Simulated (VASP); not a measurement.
# Zr2C (P1) in VASP: relaxation of cell and atoms with PBE

Aim: the relaxation of cell and atoms of Zr2C with PBE.

Program: VASP 6.6.1. These are calculated values, not measurements. Logs are shortened: lines on timing, memory, paths and dates and some standing lists are left out, and cuts for length are marked.

### Step 1. The cell of the first run

The typed cell holds 6 atoms: a = 3.340 Å, b = 5.744 Å, c = 5.826 Å, α = 100.48°, β = 88.65°, γ = 105.16°.

### Step 2. Relaxation of cell and atoms, PBE

INCAR

```
PREC = Accurate
ENCUT = 600
EDIFF = 1E-7
ISMEAR = 0
SIGMA = 0.2
LREAL = False
LASPH = True
NELM = 60
ALGO = Normal
ISIF = 3
LWAVE = False
LCHARG = False
GGA = PE
IBRION = 2
NSW = 80
EDIFFG = -0.025
```

KPOINTS

```
regular mesh
0
Gamma
  6 6 4
```

POSCAR

```
Zr2C
1.0
   -1.6353387635     -2.9114468923     -0.0588376721
   -0.0805584016      1.8778316634     -5.4281960205
    5.0110791914     -2.9721049864      0.0192969137
Zr C
4 2
Direct
    0.6231524524      0.2241695729      0.8666517462
    0.1287358010      0.2503415912      0.3694645676
    0.9440512500      0.7792702621      0.5877336974
    0.3393964777      0.7576252212      0.1502168842
    0.9924393893      1.0155400023      1.0137273801
    0.4722246295     -0.0269466498      0.5122057245
```

Potentials or basis: VASP PAW PBE potentials, release 64 (Zr_sv, C).

Launch:

```console
> cat potpaw_PBE.64/Zr_sv/POTCAR potpaw_PBE.64/C/POTCAR > POTCAR
> mpirun -np 1 vasp_std > vasp.out
```

OUTCAR:

```text
PREC = Accurate
   ENCUT = 600
   EDIFF = 1E-7
   ISMEAR = 0
   LREAL = False
   LASPH = True
   NELM = 60
   ISIF = 3
   GGA = PE
   IBRION = 2
   NSW = 80
   EDIFFG = -0.025

 ion  position               nearest neighbor table
   1  0.623  0.224  0.867-   5 2.21   6 2.28   5 2.36   3 3.15   3 3.19   4 3.32   2 3.33   2 3.33
                             2 3.38   2 3.41   4 3.51   4 3.55   3 3.74
   2  0.129  0.250  0.369-   5 2.24   6 2.46   6 2.57   3 3.11   4 3.13   3 3.28   4 3.30   1 3.33
                             1 3.33   1 3.38   4 3.40   1 3.41   3 3.56
   3  0.944  0.779  0.588-   6 1.91   6 2.25   5 2.59   4 2.84   2 3.11   1 3.15   1 3.19   4 3.25
                             2 3.28   2 3.56   4 3.60   1 3.74   4 3.81
   4  0.339  0.758  0.150-   6 2.23   5 2.35   5 2.50   3 2.84   2 3.13   3 3.25   2 3.30   1 3.32
                             2 3.40   1 3.51   1 3.55   3 3.60   3 3.81
   5  0.992  0.016  0.014-   1 2.21   2 2.24   4 2.35   1 2.36   4 2.50   3 2.59
   6  0.472  0.973  0.512-   3 1.91   4 2.23   3 2.25   1 2.28   2 2.46   2 2.57

  LATTYP: Found a triclinic cell.
 ALAT       =     3.3398080409
 B/A-ratio  =     2.0310495244
 C/A-ratio  =     1.7489777822
 COS(alpha) =     0.0127669870
 COS(beta)  =     0.3146415590
 COS(gamma) =     0.5125363326

  Lattice vectors:

 A1 = (   1.6353387635,   2.9114468923,   0.0588376721)
 A2 = (  -3.3757404279,   5.8835518787,   0.0395407584)
 A3 = (   1.7158971651,   1.0336152289,   5.4870336926)

Analysis of symmetry for initial positions (statically):
=====================================================================
 Subroutine PRICEL returns:
 Original cell was already a primitive cell.

 Routine SETGRP: Setting up the symmetry group for a
 triclinic supercell.

 Subroutine GETGRP returns: Found  1 space group operations
 (whereof  1 operations were pure point group operations)
 out of a pool of  2 trial point group operations.

The static configuration has the point symmetry C_1 .

Analysis of symmetry for dynamics (positions and initial velocities):
=====================================================================
 Subroutine PRICEL returns:
 Original cell was already a primitive cell.

 Routine SETGRP: Setting up the symmetry group for a
 triclinic supercell.

 Subroutine GETGRP returns: Found  1 space group operations
 (whereof  1 operations were pure point group operations)
 out of a pool of  2 trial point group operations.

The dynamic configuration has the point symmetry C_1 .

 Subroutine INISYM returns: Found  1 space group operations
 (whereof  1 operations are pure point group operations),
 and found     1 'primitive' translations

----------------------------------------------------------------------------------------

                                     Primitive cell

  volume of cell :     106.0536

  direct lattice vectors                    reciprocal lattice vectors
    -1.635338764 -2.911446892 -0.058837672    -0.151781099 -0.256469987 -0.086470757
    -0.080558402  1.877831663 -5.428196020     0.002178650  0.002482549 -0.183396785
     5.011079191 -2.972104986  0.019296914     0.150059890 -0.083657692 -0.031167564

  length of vectors
     3.339808041  5.744393219  5.826207607     0.310308795  0.183426526  0.174608125

  position of ions in fractional coordinates (direct lattice)
     0.623152452  0.224169573  0.866651746
     0.128735801  0.250341591  0.369464568
     0.944051250  0.779270262  0.587733697
     0.339396478  0.757625221  0.150216884
     0.992439389  0.015540002  0.013727380
     0.472224629  0.973053350  0.512205724

  ion indices of the primitive-cell ions
   primitive index   ion index
                 1           1
                 2           2
                 3           3
                 4           4
                 5           5
                 6           6

----------------------------------------------------------------------------------------

 KPOINTS: regular mesh

Automatic generation of k-mesh.
 Grid dimensions read from file:
 generate k-points for:    6    6    4

 Generating k-lattice:

  Cartesian coordinates                     Fractional coordinates (reciprocal lattice)
    -0.025296850 -0.042744998 -0.014411793     0.166666667 -0.000000000  0.000000000
     0.000363108  0.000413758 -0.030566131    -0.000000000  0.166666667 -0.000000000
     0.037514973 -0.020914423 -0.007791891    -0.000000000  0.000000000  0.250000000

  Length of vectors
     0.051718132  0.030571088  0.043652031

  Shift w.r.t. Gamma in fractional coordinates (k-lattice)
     0.000000000  0.000000000  0.000000000

 Subroutine IBZKPT returns following result:
 ===========================================

 Found     76 irreducible k-points:

 Following reciprocal coordinates:
            Coordinates               Weight
  0.000000  0.000000  0.000000      1.000000
  0.166667  0.000000  0.000000      2.000000
  0.333333  0.000000 -0.000000      2.000000
  0.500000  0.000000  0.000000      1.000000
 -0.000000  0.166667 -0.000000      2.000000
  0.166667  0.166667  0.000000      2.000000
[... 16 lines left out ...]
  0.333333  0.000000  0.250000      2.000000
  0.500000  0.000000  0.250000      2.000000
 [... further k-points ...]
   k-points           NKPTS =     76   k-points in BZ     NKDIM =     76   number of bands    NBANDS=     33
   number of dos      NEDOS =    301   number of ions     NIONS =      6
   total plane-waves  NPLWV =  64512
   dimension x,y,z NGX =    28 NGY =   48 NGZ =   48
   dimension x,y,z NGXF=    56 NGYF=   96 NGZF=   96
   ions per type =               4   2
   NGX,Y,Z   is equivalent  to a cutoff of  13.94, 13.89, 13.70 a.u.
   NGXF,Y,Z  is equivalent  to a cutoff of  27.88, 27.78, 27.39 a.u.
 SYSTEM =  unknown system
   PREC   = accura    normal or accurate (medium, high low for compatibility)
   ISTART =      0    job   : 0-new  1-cont  2-samecut
   ICHARG =      2    charge: 1-file 2-atom 10-const
   ISPIN  =      1    spin polarized calculation?
   LNONCOLLINEAR =      F non collinear calculations
   LSORBIT =      F    spin-orbit coupling
   LASPH  =      T    aspherical Exc in radial PAW
   ENCUT  =  600.0 eV  44.10 Ry    6.64 a.u.   6.67 11.47 11.64*2*pi/ulx,y,z
   NELM   =     60;   NELMIN=  2; NELMDL= -5     # of ELM steps
   EDIFF  = 0.1E-06   stopping-criterion for ELM
   LREAL  =      F    real-space projection
   EDIFFG = -.3E-01   stopping-criterion for IOM
   NSW    =     80    number of steps for IOM
   IBRION =      2    ionic relax: 0-MD 1-quasi-New 2-CG
   NFREE  =      1    steps in history (QN), initial steepest desc. (CG)
   ISIF   =      3    stress and relaxation
   ISYM   =      2    0-nonsym 1-usesym 2-fastsym
   POTIM  = 0.5000    time-step for ionic-motion
   TEBEG  =    0.0;   TEEND  =   0.0 temperature during run
   PSTRESS=    0.0 pullay stress
   NELECT =      56.0000    total number of electrons
   NUPDOWN=      -1.0000    fix difference up-down
   EMIN   =  10.00;   EMAX   =-10.00  energy-range for DOS
   EFERMI =   0.00;   METHOD = LEGACY
   ISMEAR =     0;   SIGMA  =   0.20  broadening in eV -4-tet -1-fermi 0-gaus
   EFERMI_NEDOS =   21; number of points for ismear=-14 and -15
   IALGO  =     38    algorithm
   IMIX   =      4    mixing-type and parameters
     AMIX     =   0.40;   BMIX     =  1.00
     AMIX_MAG =   1.60;   BMIX_MAG =  1.00
  volume/ion in A,a.u.               =      17.68       119.28
  Fermi-wavevector in a.u.,A,eV,Ry     =   1.323211  2.500506 23.822261  1.750887
  Thomas-Fermi vector in A             =   2.452835
   LORBIT       =      0    0 simple, 1 ext, 2 COOP (PROOUT), +10 PAW based schemes
   GGA     = PE    functional components
   LHFCALC =     F    Hartree Fock is set to
   AEXX    =    0.0000 exact exchange contribution
   IVDW    =     0    specifies the selected vdW correction
   LEPSILON=     F    determine dielectric tensor
   LRPA    =     F    only Hartree local field effects (RPA)
 conjugate gradient relaxation of ions
 non-spin polarized calculation
 Gauss-broadening in eV      SIGMA  =   0.20
  energy-cutoff  :      600.00
  volume of cell :      106.05
 maximum number of plane-waves:      3558
   NGX = 13   NGY = 23   NGZ = 23

--------------------------------------- Ionic step        1  -------------------------------------------

 number of electron      55.9999999 magnetization

 Free energy of the ion-electron system (eV)
  ---------------------------------------------------
  ext. energy  EPLUGINS =         0.00000000
  ---------------------------------------------------
  free energy    TOTEN  =       -54.59351573 eV

  energy without entropy =      -54.51522580  energy(sigma->0) =      -54.55437077

------------------------ aborting loop because EDIFF is reached ----------------------------------------

  FORCE on cell =-STRESS in cart. coord.  units (eV):
  Direction    XX          YY          ZZ          XY          YZ          ZX
  --------------------------------------------------------------------------------------
  -------------------------------------------------------------------------------------
  Total        5.6879279      0.5017710      0.9478489      3.0811559      0.2655856      0.5863941
  in kB       85.9288996      7.5803760     14.3193826     46.5477660      4.0122652      8.8587970
  external PRESSURE =      35.9428861 kB  Pullay stress =       0.0000000 kB
[... 101 lines left out ...]
  FREE ENERGIE OF THE ION-ELECTRON SYSTEM (eV)
  ---------------------------------------------------
  free  energy   TOTEN  =       -55.9184580408 eV

  energy  without entropy=      -55.8441870083  energy(sigma->0) =      -55.88132252

[... ionic steps 4 to 12 ...]

--------------------------------------- Ionic step       13  -------------------------------------------

 number of electron      56.0000000 magnetization

------------------------ aborting loop because EDIFF is reached ----------------------------------------

  FORCE on cell =-STRESS in cart. coord.  units (eV):
  Direction    XX          YY          ZZ          XY          YZ          ZX
  --------------------------------------------------------------------------------------
  -------------------------------------------------------------------------------------
  Total        0.0310617      0.0081242      0.0271856     -0.0046282      0.0539770      0.0380423
  in kB        0.4795267      0.1254207      0.4196880     -0.0714489      0.8332908      0.5872934
  external PRESSURE =       0.3415451 kB  Pullay stress =       0.0000000 kB
[... 65 lines left out ...]
  energy  without entropy=      -56.3367774523  energy(sigma->0) =      -56.36847081

--------------------------------------- Ionic step       15  -------------------------------------------

 number of electron      56.0000000 magnetization

 Free energy of the ion-electron system (eV)
  ---------------------------------------------------
  ext. energy  EPLUGINS =         0.00000000
  ---------------------------------------------------
  free energy    TOTEN  =       -56.40018488 eV

  energy without entropy =      -56.33677307  energy(sigma->0) =      -56.36847898

 E-fermi :   8.7661     XC(G=0): -11.3212

 val. band max:        8.7500792808   @ k =   0.3333   0.5000  -0.0000
 cond. band min:       8.7676260382   @ k =   0.1667   0.5000   0.0000
 fundamental gap:      0.0175467573
 Fermi energy:         8.7661464704

 k-point     1 :       0.0000    0.0000    0.0000
  band No.  band energies     occupation
      1     -39.8101      2.00000
      2     -39.7008      2.00000
      3     -39.6946      2.00000
      4     -39.6813      2.00000
      5     -18.3336      2.00000
      6     -18.1916      2.00000
[... 853 lines left out ...]
     32      10.8349      0.00000
     33      12.1083      0.00000

 [... further k-points ...]

------------------------ aborting loop because EDIFF is reached ----------------------------------------

  FORCE on cell =-STRESS in cart. coord.  units (eV):
  Direction    XX          YY          ZZ          XY          YZ          ZX
  --------------------------------------------------------------------------------------
  -------------------------------------------------------------------------------------
  Total       -0.0931945     -0.0613700     -0.0796005     -0.0187354     -0.0186632     -0.0385199
  in kB       -1.4373753     -0.9465338     -1.2277103     -0.2889640     -0.2878505     -0.5941069
  external PRESSURE =      -1.2038731 kB  Pullay stress =       0.0000000 kB
[... 21 lines left out ...]
  FREE ENERGIE OF THE ION-ELECTRON SYSTEM (eV)
  ---------------------------------------------------
  free  energy   TOTEN  =       -56.4001848810 eV

  energy  without entropy=      -56.3367730698  energy(sigma->0) =      -56.36847898

 reached required accuracy - stopping structural energy minimisation
```

Run time: 66 min. Hardware: 1 thread of Intel Xeon Platinum 8488C (Sapphire Rapids), shared host; peak memory 0.43 GiB.

Results:

```
Free energy                           : -56.4002 eV
Relaxed volume                        : 17.31 Å³/atom
Relaxed cell                          : a = 3.339 Å, b = 5.719 Å, c = 5.775 Å, α = 99.70°, β = 90.03°, γ = 106.87°
Space group after relaxing (to 0.1 Å) : R-3m (No. 166)
Energy gained by relaxing             : 301.1 meV/atom
Ionic steps                           : 15
Pressure after relaxing               : -0.1 GPa
Largest force after relaxing          : 0.023 eV/Å
Band gap on the k mesh                : zero (bands 28 and 29 overlap by 0.80 eV)
```

Forces on the atoms (eV/Å):
```
Zr  -0.017  0.000  0.016
Zr   0.008  0.000  0.007
Zr   0.008 -0.010  0.003
Zr  -0.003 -0.004 -0.015
C   -0.003  0.000 -0.006
C    0.006  0.014 -0.004
```

The path:
```
step  energy change (eV)  largest force (eV/Å)  pressure (GPa)  volume (Å³)
   1              0.0000                7.0344            3.59       106.05
   2             -1.1751                1.4609          -10.35       112.13
   3             -1.3249                1.4091           -7.76       109.98
   4             -1.5401                1.3975           10.41        98.50
   5             -1.6826                0.8789            2.36       102.61
   6             -1.7784                0.4844            0.23       103.60
   7             -1.7796                0.4873            0.38       103.51
   8             -1.8008                0.2205           -0.68       104.12
   9             -1.8013                0.1973           -0.87       104.24
  10             -1.8032                0.1288            1.02       103.19
  11             -1.8048                0.1033            0.25       103.61
  12             -1.8063                0.0518            0.10       103.73
  13             -1.8064                0.0559            0.03       103.78
  14             -1.8066                0.0266           -0.07       103.85
  15             -1.8067                0.0227           -0.12       103.88
```

Final structure:
```
Zr C
1.0
    -1.67031   -2.89076   -0.00176
    -0.00379    1.92233   -5.38649
     5.00235   -2.88636   -0.00059
Zr C
4 2
Cartesian
  3.3360 -3.8507 -1.2594
  1.6671 -0.9624 -1.2579
  1.6591 -2.8921 -4.1321
  -0.0055 -0.0037 -4.1290
  3.3286 -3.8544 -5.3876
  1.6655 -2.8897 -0.0017
```
